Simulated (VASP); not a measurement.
# AlCo (Pm-3m) in VASP: single point with PBE

Aim: the single point of AlCo with PBE.

Program: VASP 6.6.1. These are calculated values, not measurements. Logs are shortened: lines on timing, memory, paths and dates and some standing lists are left out, and cuts for length are marked.

**1. The cell of the first run**

Symmetry: Pm-3m, No. 221, cubic system. The conventional cell has a = 2.852 Å, b = 2.852 Å, c = 2.852 Å, α = 90.00°, β = 90.00°, γ = 90.00°. Within 3.3 Å of Al (site symmetry m-3m) lie 8 Co at 2.47 Å and 6 Al at 2.85 Å. Within 3.3 Å of Co (site symmetry m-3m) lie 8 Al at 2.47 Å and 6 Co at 2.85 Å.

**2. Single point, PBE**

File INCAR:

```
PREC = Accurate
ENCUT = 520
EDIFF = 1E-6
ISMEAR = 1
SIGMA = 0.1
LREAL = Auto
LASPH = True
NELM = 60
ALGO = Normal
ISIF = 2
LWAVE = False
LCHARG = False
GGA = PE
NBANDS = 230
```

File KPOINTS:

```
Automatic mesh
0
Gamma
  2 2 2
```

File POSCAR:

```
AlCo
1.0
   -5.7030922953      5.7030922953      5.7030922953
    5.7030922953     -5.7030922953      5.7030922953
    5.7030922953      5.7030922953     -5.7030922953
Al Co
32 32
Direct
    0.0000000000      0.0000000000      0.0000000000
    0.0000000000      0.2500000000      0.2500000000
    0.2500000000      0.0000000000      0.2500000000
    0.2500000000      0.2500000000      0.0000000000
    0.0000000000      0.0000000000      0.5000000000
    0.0000000000      0.2500000000      0.7500000000
    0.2500000000      0.0000000000      0.7500000000
    0.2500000000      0.2500000000      0.5000000000
    0.0000000000      0.5000000000      0.0000000000
    0.0000000000      0.7500000000      0.2500000000
    0.2500000000      0.5000000000      0.2500000000
    0.2500000000      0.7500000000      0.0000000000
    0.0000000000      0.5000000000      0.5000000000
    0.0000000000      0.7500000000      0.7500000000
    0.2500000000      0.5000000000      0.7500000000
    0.2500000000      0.7500000000      0.5000000000
    0.5000000000      0.0000000000      0.0000000000
    0.5000000000      0.2500000000      0.2500000000
    0.7500000000      0.0000000000      0.2500000000
    0.7500000000      0.2500000000      0.0000000000
    0.5000000000      0.0000000000      0.5000000000
    0.5000000000      0.2500000000      0.7500000000
    0.7500000000      0.0000000000      0.7500000000
    0.7500000000      0.2500000000      0.5000000000
    0.5000000000      0.5000000000      0.0000000000
    0.5000000000      0.7500000000      0.2500000000
    0.7500000000      0.5000000000      0.2500000000
    0.7500000000      0.7500000000      0.0000000000
    0.5000000000      0.5000000000      0.5000000000
    0.5000000000      0.7500000000      0.7500000000
    0.7500000000      0.5000000000      0.7500000000
    0.7500000000      0.7500000000      0.5000000000
    0.0000000000      0.0000000000      0.2500000000
    0.0000000000      0.2500000000      0.0000000000
    0.2500000000      0.0000000000      0.0000000000
    0.2500000000      0.2500000000      0.2500000000
    0.0000000000      0.0000000000      0.7500000000
    0.0000000000      0.2500000000      0.5000000000
    0.2500000000      0.0000000000      0.5000000000
    0.2500000000      0.2500000000      0.7500000000
    0.0000000000      0.5000000000      0.2500000000
    0.0000000000      0.7500000000      0.0000000000
    0.2500000000      0.5000000000      0.0000000000
    0.2500000000      0.7500000000      0.2500000000
    0.0000000000      0.5000000000      0.7500000000
    0.0000000000      0.7500000000      0.5000000000
    0.2500000000      0.5000000000      0.5000000000
    0.2500000000      0.7500000000      0.7500000000
    0.5000000000      0.0000000000      0.2500000000
    0.5000000000      0.2500000000      0.0000000000
    0.7500000000      0.0000000000      0.0000000000
    0.7500000000      0.2500000000      0.2500000000
    0.5000000000      0.0000000000      0.7500000000
    0.5000000000      0.2500000000      0.5000000000
    0.7500000000      0.0000000000      0.5000000000
    0.7500000000      0.2500000000      0.7500000000
    0.5000000000      0.5000000000      0.2500000000
    0.5000000000      0.7500000000      0.0000000000
    0.7500000000      0.5000000000      0.0000000000
    0.7500000000      0.7500000000      0.2500000000
    0.5000000000      0.5000000000      0.7500000000
    0.5000000000      0.7500000000      0.5000000000
    0.7500000000      0.5000000000      0.5000000000
    0.7500000000      0.7500000000      0.7500000000
```

Potentials or basis: VASP PAW PBE potentials, release 64 (Al, Co).

Started as:

```sh
$ cat potpaw_PBE.64/Al/POTCAR potpaw_PBE.64/Co/POTCAR > POTCAR
$ mpirun -np 1 vasp_std > vasp.out
```

OUTCAR:

```text
PREC = Accurate
   ENCUT = 520
   EDIFF = 1E-6
   ISMEAR = 1
   LREAL = Auto
   LASPH = True
   NELM = 60
   ISIF = 2
   GGA = PE

 ion  position               nearest neighbor table
   1  0.000  0.000  0.000-  33 2.47  34 2.47  35 2.47  36 2.47  37 2.47  42 2.47  51 2.47  64 2.47
                             4 2.85  14 2.85  23 2.85  28 2.85   2 2.85   3 2.85
   2  0.000  0.250  0.250-  33 2.47  34 2.47  36 2.47  38 2.47  41 2.47  47 2.47  51 2.47  52 2.47
                            11 2.85  13 2.85  19 2.85  20 2.85   1 2.85   8 2.85
   3  0.250  0.000  0.250-  33 2.47  35 2.47  36 2.47  39 2.47  42 2.47  44 2.47  49 2.47  54 2.47
                            10 2.85  12 2.85  18 2.85  21 2.85   1 2.85   8 2.85
   4  0.250  0.250  0.000-  34 2.47  35 2.47  36 2.47  37 2.47  40 2.47  43 2.47  50 2.47  57 2.47
                             7 2.85  11 2.85  18 2.85  25 2.85   1 2.85   6 2.85
   5  0.000  0.000  0.500-  33 2.47  37 2.47  38 2.47  39 2.47  40 2.47  46 2.47  55 2.47  60 2.47
                             8 2.85  10 2.85  19 2.85  32 2.85   6 2.85   7 2.85
   6  0.000  0.250  0.750-  34 2.47  37 2.47  38 2.47  40 2.47  43 2.47  45 2.47  55 2.47  56 2.47
                             9 2.85  15 2.85  23 2.85  24 2.85   4 2.85   5 2.85
   7  0.250  0.000  0.750-  35 2.47  37 2.47  39 2.47  40 2.47  46 2.47  48 2.47  50 2.47  53 2.47
                            14 2.85  16 2.85  17 2.85  22 2.85   4 2.85   5 2.85
   8  0.250  0.250  0.500-  33 2.47  36 2.47  38 2.47  39 2.47  40 2.47  47 2.47  54 2.47  61 2.47
                             5 2.85  15 2.85  22 2.85  29 2.85   2 2.85   3 2.85
   9  0.000  0.500  0.000-  34 2.47  41 2.47  42 2.47  43 2.47  44 2.47  45 2.47  56 2.47  59 2.47
[... 97 lines left out ...]
  58  0.500  0.750  0.000-  12 2.47  15 2.47  17 2.47  19 2.47  25 2.47  26 2.47  28 2.47  30 2.47
                            43 2.85  48 2.85  49 2.85  51 2.85  60 2.85  61 2.85
  59  0.750  0.500  0.000-   9 2.47  10 2.47  20 2.47  22 2.47  25 2.47  27 2.47  28 2.47  31 2.47
                            41 2.85  42 2.85  50 2.85  56 2.85  60 2.85  61 2.85
  60  0.750  0.750  0.250-   5 2.47  10 2.47  19 2.47  25 2.47  26 2.47  27 2.47  28 2.47  32 2.47
                            33 2.85  46 2.85  55 2.85  57 2.85  58 2.85  59 2.85
  61  0.500  0.500  0.750-   8 2.47  15 2.47  22 2.47  25 2.47  28 2.47  29 2.47  30 2.47  31 2.47
                            40 2.85  47 2.85  54 2.85  58 2.85  59 2.85  64 2.85
  62  0.500  0.750  0.500-  11 2.47  16 2.47  21 2.47  23 2.47  26 2.47  29 2.47  30 2.47  32 2.47
                            44 2.85  47 2.85  53 2.85  55 2.85  57 2.85  64 2.85
  63  0.750  0.500  0.500-  13 2.47  14 2.47  18 2.47  24 2.47  27 2.47  29 2.47  31 2.47  32 2.47
                            45 2.85  46 2.85  52 2.85  54 2.85  57 2.85  64 2.85
  64  0.750  0.750  0.750-   1 2.47  14 2.47  23 2.47  28 2.47  29 2.47  30 2.47  31 2.47  32 2.47
                            37 2.85  42 2.85  51 2.85  61 2.85  62 2.85  63 2.85

  LATTYP: Found a body centered cubic cell.
 ALAT       =    11.4061845906

  Lattice vectors:

 A1 = (  -5.7030922953,   5.7030922953,   5.7030922953)
 A2 = (   5.7030922953,  -5.7030922953,   5.7030922953)
 A3 = (   5.7030922953,   5.7030922953,  -5.7030922953)

Analysis of symmetry for initial positions (statically):
=====================================================================
 Subroutine PRICEL returns following result:

  LATTYP: Found a simple cubic cell.
 ALAT       =     2.8515461477

  Lattice vectors:

 A1 = (   0.0000000000,   2.8515461477,   0.0000000000)
 A2 = (   2.8515461477,   0.0000000000,   0.0000000000)
 A3 = (   0.0000000000,   0.0000000000,  -2.8515461477)

  32 primitive cells build up your supercell.

 Routine SETGRP: Setting up the symmetry group for a
 body centered cubic supercell.

 Subroutine GETGRP returns: Found 48 space group operations
 (whereof 48 operations were pure point group operations)
 out of a pool of 48 trial point group operations.

The static configuration has the point symmetry O_h .

Analysis of symmetry for dynamics (positions and initial velocities):
=====================================================================
 Subroutine PRICEL returns following result:

  LATTYP: Found a simple cubic cell.
 ALAT       =     2.8515461477

  Lattice vectors:

 A1 = (   0.0000000000,   2.8515461477,   0.0000000000)
 A2 = (   2.8515461477,   0.0000000000,   0.0000000000)
 A3 = (   0.0000000000,   0.0000000000,  -2.8515461477)
[... 52 lines left out ...]
     0.043835868  0.043835868  0.000000000     0.000000000  0.000000000  0.500000000

  Length of vectors
     0.061993279  0.061993279  0.061993279

  Shift w.r.t. Gamma in fractional coordinates (k-lattice)
     0.000000000  0.000000000  0.000000000

 Subroutine IBZKPT returns following result:
 ===========================================

 Found      3 irreducible k-points:

 Following reciprocal coordinates:
            Coordinates               Weight
  0.000000  0.000000  0.000000      1.000000
  0.500000  0.000000  0.000000      6.000000
  0.500000  0.500000  0.500000      1.000000
   k-points           NKPTS =      3   k-points in BZ     NKDIM =      3   number of bands    NBANDS=    230
   number of dos      NEDOS =    301   number of ions     NIONS =     64
   total plane-waves  NPLWV = 512000
   dimension x,y,z NGX =    80 NGY =   80 NGZ =   80
   dimension x,y,z NGXF=   160 NGYF=  160 NGZF=  160
   ions per type =              32  32
   NGX,Y,Z   is equivalent  to a cutoff of  13.46, 13.46, 13.46 a.u.
   NGXF,Y,Z  is equivalent  to a cutoff of  26.93, 26.93, 26.93 a.u.
 SYSTEM =  unknown system
   PREC   = accura    normal or accurate (medium, high low for compatibility)
   ISTART =      0    job   : 0-new  1-cont  2-samecut
   ICHARG =      2    charge: 1-file 2-atom 10-const
   ISPIN  =      1    spin polarized calculation?
   LNONCOLLINEAR =      F non collinear calculations
   LSORBIT =      F    spin-orbit coupling
   LASPH  =      T    aspherical Exc in radial PAW
   ENCUT  =  520.0 eV  38.22 Ry    6.18 a.u.  18.37 18.37 18.37*2*pi/ulx,y,z
   NELM   =     60;   NELMIN=  2; NELMDL= -5     # of ELM steps
   EDIFF  = 0.1E-05   stopping-criterion for ELM
   LREAL  =      T    real-space projection
   EDIFFG = 0.1E-04   stopping-criterion for IOM
   NSW    =      0    number of steps for IOM
   IBRION =     -1    ionic relax: 0-MD 1-quasi-New 2-CG
   NFREE  =      0    steps in history (QN), initial steepest desc. (CG)
   ISIF   =      2    stress and relaxation
   ISYM   =      2    0-nonsym 1-usesym 2-fastsym
   POTIM  = 0.5000    time-step for ionic-motion
   TEBEG  =    0.0;   TEEND  =   0.0 temperature during run
   PSTRESS=    0.0 pullay stress
   NELECT =     384.0000    total number of electrons
   NUPDOWN=      -1.0000    fix difference up-down
   EMIN   =  10.00;   EMAX   =-10.00  energy-range for DOS
   EFERMI =   0.00;   METHOD = LEGACY
   ISMEAR =     1;   SIGMA  =   0.10  broadening in eV -4-tet -1-fermi 0-gaus
   EFERMI_NEDOS =   21; number of points for ismear=-14 and -15
   IALGO  =     38    algorithm
   IMIX   =      4    mixing-type and parameters
     AMIX     =   0.40;   BMIX     =  1.00
     AMIX_MAG =   1.60;   BMIX_MAG =  1.00
  volume/ion in A,a.u.               =      11.59        78.24
  Fermi-wavevector in a.u.,A,eV,Ry     =   1.314382  2.483821 23.505415  1.727599
  Thomas-Fermi vector in A             =   2.444639
   LORBIT       =      0    0 simple, 1 ext, 2 COOP (PROOUT), +10 PAW based schemes
   GGA     = PE    functional components
   LHFCALC =     F    Hartree Fock is set to
   AEXX    =    0.0000 exact exchange contribution
   IVDW    =     0    specifies the selected vdW correction
   LEPSILON=     F    determine dielectric tensor
   LRPA    =     F    only Hartree local field effects (RPA)
 non-spin polarized calculation
 Methfessel and Paxton  Order N= 1 SIGMA  =   0.10
  energy-cutoff  :      520.00
  volume of cell :      741.98
 maximum number of plane-waves:     19994
 NGX is ok and might be reduce to    80
   NGX = 37   NGY = 37   NGZ = 37

 number of electron     383.9999787 magnetization

 Free energy of the ion-electron system (eV)
  ---------------------------------------------------
  ext. energy  EPLUGINS =         0.00000000
  ---------------------------------------------------
  free energy    TOTEN  =      -383.57825209 eV

  energy without entropy =     -383.54649591  energy(sigma->0) =     -383.56766670

 E-fermi :  10.6467     XC(G=0): -12.2552

 val. band max:       10.6261367633   @ k =   0.5000   0.0000   0.0000
 cond. band min:      10.7067436738   @ k =   0.5000   0.5000   0.5000
 fundamental gap:      0.0806069105
 Fermi energy:        10.6466698461

 k-point     1 :       0.0000    0.0000    0.0000
  band No.  band energies     occupation
      1      -0.5114      2.00000
      2       1.7603      2.00000
      3       1.7603      2.00000
      4       1.7603      2.00000
      5       1.7603      2.00000
      6       1.7603      2.00000
[... 610 lines left out ...]
    203      10.7472     -0.05127
    204      10.7472     -0.05127
 [bands above 204 left out]

------------------------ aborting loop because EDIFF is reached ----------------------------------------

  FORCE on cell =-STRESS in cart. coord.  units (eV):
  Direction    XX          YY          ZZ          XY          YZ          ZX
  --------------------------------------------------------------------------------------
  -------------------------------------------------------------------------------------
  Total        1.1168846      1.1168846      1.1168846      0.0000000     -0.0000000     -0.0000000
  in kB        2.4117245      2.4117245      2.4117245      0.0000000     -0.0000000     -0.0000000
  external PRESSURE =       2.4117245 kB  Pullay stress =       0.0000000 kB

 VOLUME and BASIS-vectors are now :
 -----------------------------------------------------------------------------
  energy-cutoff  :      520.00
  volume of cell :      741.98
      direct lattice vectors                 reciprocal lattice vectors
    -5.703092295  5.703092295  5.703092295     0.000000000  0.087671736  0.087671736
     5.703092295 -5.703092295  5.703092295     0.087671736  0.000000000  0.087671736
     5.703092295  5.703092295 -5.703092295     0.087671736  0.087671736  0.000000000

 POSITION                                       TOTAL-FORCE (eV/Angst)
 -----------------------------------------------------------------------------------
      0.00000      0.00000      0.00000        -0.000000     -0.000000     -0.000000
      2.85155      0.00000      0.00000         0.000000     -0.000000      0.000000
      0.00000      2.85155      0.00000        -0.000000     -0.000000     -0.000000
      0.00000      0.00000      2.85155        -0.000000      0.000000      0.000000
      2.85155      2.85155     -2.85155        -0.000000     -0.000000     -0.000000
      5.70309      2.85155     -2.85155        -0.000000      0.000000     -0.000000
[... 56 lines left out ...]
      1.42577      4.27732      4.27732         0.000000      0.000000     -0.000000
      4.27732      4.27732      4.27732         0.000000     -0.000000     -0.000000
 -----------------------------------------------------------------------------------
    total drift:                               -0.000000     -0.000000      0.000000

  FREE ENERGIE OF THE ION-ELECTRON SYSTEM (eV)
  ---------------------------------------------------
  free  energy   TOTEN  =      -383.5782520939 eV

  energy  without entropy=     -383.5464959131  energy(sigma->0) =     -383.56766670
```

It took 31 min on 1 thread of Intel Xeon Platinum 8259CL at 2.50GHz (Skylake/Cascade Lake), shared host; peak memory 1.1 GiB.

What came out:

```yaml
Free_energy: -383.5783 eV
Pressure: 0.2 GPa
Band_gap_on_the_k_mesh: zero (bands 192 and 193 overlap by 0.31 eV)
```

Levels at points of the mesh, in eV from the Fermi level:
```csv
k point,band 192,band 193,band 194,band 195,band 196,band 197
"(0.00, 0.00, 0.00)",-0.29,-0.25,-0.25,0.12,0.12,0.12
"(0.50, 0.00, 0.00)",-0.02,-0.02,-0.02,0.12,0.12,0.21
"(0.50, 0.50, 0.50)",0.06,0.06,0.06,0.06,0.06,0.06
```

Caveat: the k points lie up to 0.39 Å⁻¹ apart; the run has no spin polarisation. Spin polarisation is off, so any magnetic state and its effect on volume and gap are missing.

The gap in the log of VASP goes by the Fermi energy; the results here count the filled bands.